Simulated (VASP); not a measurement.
Input of a VASP 6.6.1 run:

INCAR

```
SYSTEM = TePt
PREC = Accurate ; ENCUT = 500
EDIFF = 1E-7 ; ISMEAR = -1
SIGMA = 0.1 ; LREAL = .False.
LASPH = .True. ; NELM = 120
ALGO = Normal ; ISIF = 3
LWAVE = .False. ; LCHARG = .False.
GGA = PS ; IBRION = 2
NSW = 60 ; EDIFFG = -0.01
GGA_COMPAT = .False. ; NELMIN = 4
```

KPOINTS

```
Automatic mesh
0
Gamma
  6 6 4
  0 0 0
```

Contents of POSCAR:

```
TePt
1.0
    4.1110000000      0.0000000000      0.0000000000
   -2.0555000000      3.5602304300      0.0000000000
    0.0000000000      0.0000000000      5.4460000000
Te Pt
2 2
Direct
    0.3333333333      0.6666666667      0.2500000000
    0.6666666667      0.3333333333      0.7500000000
    0.0000000000      0.0000000000      0.0000000000
    0.0000000000      0.0000000000      0.5000000000
```

Potentials or basis: VASP PAW PBE potentials, release 64 (Te, Pt).

Launch:

```console
$ cat potpaw_PBE.64/Te/POTCAR potpaw_PBE.64/Pt/POTCAR > POTCAR
$ mpirun -np 1 vasp_std > vasp.out
```

Task: Estimate the space group after relaxing (to 0.1 Å).

Result: P6_3/mmc (No. 194).

Task: Estimate the band gap on the k mesh.

Result: Zero (bands 16 and 17 overlap by 1.42 eV).

Task: Estimate the relaxed volume.

Result: 21.38 Å³/atom.

Task: Estimate the relaxed cell.

Result: a = 4.227 Å, b = 4.227 Å, c = 5.526 Å, α = 90.00°, β = 90.00°, γ = 120.00°.

The path:
```tsv
step	energy change (eV)	largest force (eV/Å)	pressure (GPa)	volume (Å³)
1	0.0000	0.0000	11.49	79.71
2	0.3468	0.0000	-12.83	97.35
3	-0.1935	0.0000	-0.42	85.74
4	-0.1938	0.0000	-0.08	85.53
5	-0.1938	0.0000	0.11	85.41
6	-0.1963	0.0000	0.14	85.42
7	-0.1965	0.0000	0.16	85.42
8	-0.1964	0.0000	-0.23	85.67
9	-0.1966	0.0000	0.00	85.52
```

Caveat: the PAW data sets were made with another functional, which shifts forces and pressure a little; spin-orbit coupling is left out, which moves the levels of the heavy elements. Zero-point motion and thermal expansion aren't in these numbers.

Cost: the PBEsol cell relaxation behind this (4 atoms in its input) needed 3.2 min of wall time on one MPI rank of Intel Xeon 8481C. The host was shared with other jobs, which can slow a run.
